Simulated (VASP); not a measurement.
# CeCuSe3 (I4mm) in VASP: single point with PBE

Aim: the single point of CeCuSe3 with PBE.

All numbers are computed with VASP 6.6.1; they aren't measurements. Logs are shortened: lines on timing, memory, paths and dates and some standing lists are left out, and cuts for length are marked.

**1. The cell of the first run**

Symmetry: I4mm, No. 107, tetragonal system. Conventional cell: a = 4.649 Å, b = 4.649 Å, c = 11.420 Å, α = 90.00°, β = 90.00°, γ = 90.00°. Within 4.7 Å of Ce (site symmetry 4mm) lie 13 Se at 3.54 to 4.41 Å and 5 Cu at 3.54 to 4.40 Å and 4 Ce at 4.65 Å. Within 3.4 Å of Cu (site symmetry 4mm) lie 5 Se at 2.61 to 2.80 Å. Within 3.7 Å of Se (site symmetry 2mm) lie 6 Se at 2.79 to 3.29 Å and 2 Cu at 2.80 Å and 4 Ce at 3.68 to 3.69 Å. Se (site symmetry 4mm) has 1 Cu at 2.61 Å and 4 Se at 2.79 Å and 4 Ce at 3.54 Å within 3.6 Å.

**2. Single point, PBE**

Input file POSCAR:

```
CeCuSe3
1.0
    0.0000000000      4.6487720000      0.0000000000
    4.6487720000      0.0000000000      0.0000000000
    2.3243860000      2.3243860000     -5.7100010000
Ce Cu Se
1 1 3
Direct
    0.1365000000      0.1365000000      0.7270000000
    0.5221000000      0.5221000000      0.9558000000
    0.8858000000      0.3858000000      0.2284000000
    0.3858000000      0.8858000000      0.2284000000
    0.7504000000      0.7504000000      0.4992000000
```

Input file INCAR.step1:

```
SYSTEM = CeCuSe3
PREC     = Accurate       ! precision mode
ENCUT    = 520            ! plane-wave cutoff, eV
EDIFF    = 1E-6           ! SCF threshold, eV
ISMEAR   = 1              ! smearing method
SIGMA    = 0.0893         ! smearing width, eV
LREAL    = .False.        ! projectors in reciprocal space
LASPH    = .True.         ! aspherical terms in the spheres
NELM     = 200            ! most SCF steps
ALGO     = Normal         ! electronic algorithm
ISIF     = 2              ! what is computed and relaxed
LWAVE    = .False.        ! write WAVECAR
LCHARG   = .True.         ! write CHGCAR
LMAXMIX  = 6              ! l up to which the mixer works
GGA      = PE             ! functional
NBANDS   = 28             ! bands
GGA_COMPAT= .False.      
NEDOS    = 2001           ! points of the DOS
LORBIT   = 11             ! projections on sites
```

Input file KPOINTS.step1:

```
regular mesh
0
Gamma
  6 6 6
  0 0 0
```

Input file INCAR.step2:

```
SYSTEM = CeCuSe3
PREC     = Accurate       ! precision mode
ENCUT    = 520            ! plane-wave cutoff, eV
EDIFF    = 1E-6           ! SCF threshold, eV
ISMEAR   = -5             ! smearing method
SIGMA    = 0.0893         ! smearing width, eV
LREAL    = .False.        ! projectors in reciprocal space
LASPH    = .True.         ! aspherical terms in the spheres
NELM     = 200            ! most SCF steps
ALGO     = Normal         ! electronic algorithm
ISIF     = 2              ! what is computed and relaxed
LWAVE    = .False.        ! write WAVECAR
LCHARG   = .False.        ! write CHGCAR
LMAXMIX  = 6              ! l up to which the mixer works
GGA      = PE             ! functional
LORBIT   = 11             ! projections on sites
NBANDS   = 28             ! bands
NEDOS    = 2001           ! points of the DOS
ICHARG   = 11             ! starting density
GGA_COMPAT= .False.
```

Input file KPOINTS.step2:

```
regular mesh
0
Gamma
  9 9 9
  0 0 0
```

Potentials or basis: VASP PAW PBE potentials, release 64 (Ce, Cu, Se).

Started as:

```console
$ cat potpaw_PBE.64/Ce/POTCAR potpaw_PBE.64/Cu/POTCAR potpaw_PBE.64/Se/POTCAR > POTCAR
$ cp INCAR.step1 INCAR
$ cp KPOINTS.step1 KPOINTS
$ mpirun -np 1 vasp_std > vasp.out
$ cp INCAR.step2 INCAR
$ cp KPOINTS.step2 KPOINTS
$ mpirun -np 1 vasp_std > vasp.out
```

OUTCAR:

```text
SYSTEM = CeCuSe3
   PREC = Accurate
   ENCUT = 520
   EDIFF = 1E-6
   ISMEAR = -5
   LREAL = .False.
   LASPH = .True.
   NELM = 200
   ISIF = 2
   GGA = PE
   LORBIT = 11
   ICHARG = 11

 ion  position               nearest neighbor table
   1  0.136  0.136  0.727-
   2  0.522  0.522  0.956-   5 2.61
   3  0.886  0.386  0.228-   5 2.79   5 2.79
   4  0.386  0.886  0.228-   5 2.79   5 2.79
   5  0.750  0.750  0.499-   2 2.61   3 2.79   4 2.79   3 2.79   4 2.79

  LATTYP: Found a body centered tetragonal cell.
 ALAT       =     4.6487720000
 C/A-ratio  =     2.4565631526

  Lattice vectors:

 A1 = (  -2.3243860000,   2.3243860000,   5.7100010000)
 A2 = (   2.3243860000,  -2.3243860000,   5.7100010000)
 A3 = (   2.3243860000,   2.3243860000,  -5.7100010000)

Analysis of symmetry for initial positions (statically):
=====================================================================
 Subroutine PRICEL returns:
 Original cell was already a primitive cell.

 Routine SETGRP: Setting up the symmetry group for a
 body centered tetragonal supercell.

 Subroutine GETGRP returns: Found  8 space group operations
 (whereof  8 operations were pure point group operations)
 out of a pool of 16 trial point group operations.

The static configuration has the point symmetry C_4v.

Analysis of symmetry for dynamics (positions and initial velocities):
=====================================================================
 Subroutine PRICEL returns:
 Original cell was already a primitive cell.

 Routine SETGRP: Setting up the symmetry group for a
 body centered tetragonal supercell.

 Subroutine GETGRP returns: Found  8 space group operations
 (whereof  8 operations were pure point group operations)
 out of a pool of 16 trial point group operations.

The dynamic configuration has the point symmetry C_4v.

 Subroutine INISYM returns: Found  8 space group operations
 (whereof  8 operations are pure point group operations),
 and found     1 'primitive' translations

----------------------------------------------------------------------------------------

                                     Primitive cell

  volume of cell :     123.3993

  direct lattice vectors                    reciprocal lattice vectors
     0.000000000  4.648772000  0.000000000     0.000000000  0.215110571  0.087565659
     4.648772000  0.000000000  0.000000000     0.215110571  0.000000000  0.087565659
     2.324386000  2.324386000 -5.710001000     0.000000000  0.000000000 -0.175131318

  length of vectors
     4.648772000  4.648772000  6.588600153     0.232250517  0.232250517  0.175131318

  position of ions in fractional coordinates (direct lattice)
     0.136500000  0.136500000  0.727000000
     0.522100000  0.522100000  0.955800000
     0.885800000  0.385800000  0.228400000
     0.385800000  0.885800000  0.228400000
     0.750400000  0.750400000  0.499200000

  ion indices of the primitive-cell ions
   primitive index   ion index
                 1           1
                 2           2
                 3           3
                 4           4
                 5           5

----------------------------------------------------------------------------------------

 KPOINTS: regular mesh

Automatic generation of k-mesh.
 Grid dimensions read from file:
 generate k-points for:    9    9    9

 Generating k-lattice:

  Cartesian coordinates                     Fractional coordinates (reciprocal lattice)
     0.000000000  0.023901175  0.009729518     0.111111111  0.000000000  0.000000000
     0.023901175  0.000000000  0.009729518     0.000000000  0.111111111  0.000000000
     0.000000000  0.000000000 -0.019459035     0.000000000  0.000000000  0.111111111

  Length of vectors
     0.025805613  0.025805613  0.019459035

  Shift w.r.t. Gamma in fractional coordinates (k-lattice)
     0.000000000  0.000000000  0.000000000

 TETIRR: Found   2011 inequivalent tetrahedra from     4374

 Subroutine IBZKPT returns following result:
 ===========================================

 Found     75 irreducible k-points:

 Following reciprocal coordinates:
            Coordinates               Weight
  0.000000  0.000000  0.000000      1.000000
  0.111111  0.000000 -0.000000      8.000000
  0.222222  0.000000 -0.000000      8.000000
  0.333333  0.000000 -0.000000      8.000000
  0.444444  0.000000 -0.000000      8.000000
  0.111111  0.111111 -0.000000      8.000000
[... 16 lines left out ...]
 -0.333333  0.333333  0.000000      4.000000
  0.444444  0.444444 -0.000000      8.000000
 [... further k-points ...]
   k-points           NKPTS =     75   k-points in BZ     NKDIM =     75   number of bands    NBANDS=     28
   number of dos      NEDOS =   2001   number of ions     NIONS =      5
   total plane-waves  NPLWV =  64800
   dimension x,y,z NGX =    36 NGY =   36 NGZ =   50
   dimension x,y,z NGXF=    72 NGYF=   72 NGZF=  100
   ions per type =               1   1   3
   NGX,Y,Z   is equivalent  to a cutoff of  12.87, 12.87, 12.62 a.u.
   NGXF,Y,Z  is equivalent  to a cutoff of  25.75, 25.75, 25.23 a.u.
 SYSTEM =  CeCuSe3
   PREC   = accura    normal or accurate (medium, high low for compatibility)
   ISTART =      0    job   : 0-new  1-cont  2-samecut
   ICHARG =     11    charge: 1-file 2-atom 10-const
   ISPIN  =      1    spin polarized calculation?
   LNONCOLLINEAR =      F non collinear calculations
   LSORBIT =      F    spin-orbit coupling
   LASPH  =      T    aspherical Exc in radial PAW
   ENCUT  =  520.0 eV  38.22 Ry    6.18 a.u.   8.64  8.64 12.25*2*pi/ulx,y,z
   NELM   =    200;   NELMIN=  2; NELMDL=  0     # of ELM steps
   EDIFF  = 0.1E-05   stopping-criterion for ELM
   LREAL  =      F    real-space projection
   EDIFFG = 0.1E-04   stopping-criterion for IOM
   NSW    =      0    number of steps for IOM
   IBRION =     -1    ionic relax: 0-MD 1-quasi-New 2-CG
   NFREE  =      0    steps in history (QN), initial steepest desc. (CG)
   ISIF   =      2    stress and relaxation
   ISYM   =      2    0-nonsym 1-usesym 2-fastsym
   POTIM  = 0.5000    time-step for ionic-motion
   TEBEG  =    0.0;   TEEND  =   0.0 temperature during run
   PSTRESS=    0.0 pullay stress
   NELECT =      41.0000    total number of electrons
   NUPDOWN=      -1.0000    fix difference up-down
   EMIN   =  10.00;   EMAX   =-10.00  energy-range for DOS
   EFERMI =   0.00;   METHOD = LEGACY
   ISMEAR =    -5;   SIGMA  =   0.09  broadening in eV -4-tet -1-fermi 0-gaus
   EFERMI_NEDOS =   21; number of points for ismear=-14 and -15
   IALGO  =     38    algorithm
   IMIX   =      4    mixing-type and parameters
     AMIX     =   0.40;   BMIX     =  1.00
     AMIX_MAG =   1.60;   BMIX_MAG =  1.00
  volume/ion in A,a.u.               =      24.68       166.55
  Fermi-wavevector in a.u.,A,eV,Ry     =   1.133875  2.142713 17.492640  1.285673
  Thomas-Fermi vector in A             =   2.270578
   LORBIT       =     11    0 simple, 1 ext, 2 COOP (PROOUT), +10 PAW based schemes
   GGA     = PE    functional components
   LHFCALC =     F    Hartree Fock is set to
   AEXX    =    0.0000 exact exchange contribution
   IVDW    =     0    specifies the selected vdW correction
   LEPSILON=     F    determine dielectric tensor
   LRPA    =     F    only Hartree local field effects (RPA)
 non-spin polarized calculation
 Fermi weights with tetrahedron method with Bloechl corrections
  energy-cutoff  :      520.00
  volume of cell :      123.40
 maximum number of plane-waves:      3413

 number of electron      41.0000008 magnetization

 Free energy of the ion-electron system (eV)
  ---------------------------------------------------
  ext. energy  EPLUGINS =         0.00000000
  ---------------------------------------------------
  free energy    TOTEN  =       -20.72566931 eV

  energy without entropy =      -20.72566931  energy(sigma->0) =      -20.72566931

 E-fermi :   5.2184     XC(G=0):  -9.8951

 val. band max:        5.2508505628   @ k =   0.0000   0.0000   0.0000
 cond. band min:       5.2147747461   @ k =   0.0000   0.0000   0.4444
 fundamental gap:     -0.0360758166
 Fermi energy:         5.2183660246

 k-point     1 :       0.0000    0.0000    0.0000
  band No.  band energies     occupation
      1     -30.1597      2.00000
      2     -12.9200      2.00000
      3     -12.9150      2.00000
      4     -12.9150      2.00000
      5      -9.7192      2.00000
      6      -6.7095      2.00000
[... 20 lines left out ...]
     27       5.9669      0.00000
     28       5.9671      0.00000

 k-point     2 :       0.1111    0.0000   -0.0000
  band No.  band energies     occupation
      1     -30.1590      2.00000
      2     -12.9298      2.00000
      3     -12.9178      2.00000
      4     -12.9140      2.00000
      5      -9.6550      2.00000
      6      -6.8131      2.00000
[... 20 lines left out ...]
     27       5.5994      0.00000
     28       5.8635      0.00000

 k-point     3 :       0.2222    0.0000   -0.0000
  band No.  band energies     occupation
      1     -30.1581      2.00000
      2     -12.9621      2.00000
      3     -12.9163      2.00000
      4     -12.9114      2.00000
      5      -9.4758      2.00000
      6      -7.1101      2.00000
[... 616 lines left out ...]
      3     -12.9696      2.00000
      4     -12.9007      2.00000
      5      -8.8013      2.00000
      6      -7.5150      2.00000
[... 20 lines left out ...]
     27       5.7169      0.00000
     28       6.1489      0.00000

 k-point    24 :       0.4444    0.4444   -0.0000
  band No.  band energies     occupation
      1     -30.1536      2.00000
      2     -12.9928      2.00000
      3     -12.9871      2.00000
      4     -12.8976      2.00000
      5      -8.3120      2.00000
      6      -7.6646      2.00000
[... 20 lines left out ...]
     27       5.6463      0.00000
     28       6.0715      0.00000

 [... further k-points ...]

------------------------ aborting loop because EDIFF is reached ----------------------------------------

  FORCE on cell =-STRESS in cart. coord.  units (eV):
  Direction    XX          YY          ZZ          XY          YZ          ZX
  --------------------------------------------------------------------------------------
  -------------------------------------------------------------------------------------
  Total       -1.1713932     -1.1713932     -8.6374398      0.0000000      0.0000000      0.0000000
  in kB      -15.2089977    -15.2089977   -112.1457805      0.0000000      0.0000000      0.0000000
  external PRESSURE =     -47.5212587 kB  Pullay stress =       0.0000000 kB

 VOLUME and BASIS-vectors are now :
 -----------------------------------------------------------------------------
  energy-cutoff  :      520.00
  volume of cell :      123.40
      direct lattice vectors                 reciprocal lattice vectors
     0.000000000  4.648772000  0.000000000     0.000000000  0.215110571  0.087565659
     4.648772000  0.000000000  0.000000000     0.215110571  0.000000000  0.087565659
     2.324386000  2.324386000 -5.710001000     0.000000000  0.000000000 -0.175131318

 POSITION                                       TOTAL-FORCE (eV/Angst)
 -----------------------------------------------------------------------------------
      2.32439      2.32439     -4.15117         0.000000      0.000000      0.017443
      4.64877      4.64877     -5.45762         0.000000      0.000000     -0.094046
      2.32439      4.64877     -1.30416         0.000000      0.000000      1.893828
      4.64877      2.32439     -1.30416         0.000000      0.000000      1.893828
      4.64877      4.64877     -2.85043        -0.000000     -0.000000     -3.711052
 -----------------------------------------------------------------------------------
    total drift:                                0.000044      0.000044      0.000419

  FREE ENERGIE OF THE ION-ELECTRON SYSTEM (eV)
  ---------------------------------------------------
  free  energy   TOTEN  =       -20.7256693120 eV

  energy  without entropy=      -20.7256693120  energy(sigma->0) =      -20.72566931

 total charge

# of ion       s       p       d       f       tot
--------------------------------------------------
    1        2.030   5.697   0.497   1.195   9.419
    2        0.344   0.218   9.216   0.000   9.777
    3        1.513   2.163   0.038   0.000   3.714
    4        1.513   2.163   0.038   0.000   3.714
    5        1.535   2.134   0.057   0.000   3.726
--------------------------------------------------
tot          6.935  12.375   9.846   1.195  30.350
```

It took 11 min on 1 thread of Intel Xeon (Emerald Rapids), shared host; peak memory 0.47 GiB.

What came out:

```
Valence electrons inside the program's atomic spheres : Ce 9.42; Cu 9.78; Se 3.71, 3.73 (each value once)
```

Levels at points of the mesh, in eV from the Fermi level:
| k point | band 18 | band 19 | band 20 | band 21 | band 22 | band 23 | band 24 | band 25 |
| --- | --- | --- | --- | --- | --- | --- | --- | --- |
| (0.00, 0.00, 0.00) | -1.71 | -1.38 | 0.03 | 0.03 | 0.12 | 0.16 | 0.19 | 0.19 |

Caveat: spin-orbit coupling is left out, which moves the levels of the heavy elements; an odd number of electrons without spin polarisation forces a metal; a magnetic or distorted state may lie lower; the run has no spin polarisation; semilocal functionals describe open f shells poorly, which spoils levels, moments and volumes. Spin polarisation is off, so any magnetic state and its effect on volume and gap are missing.
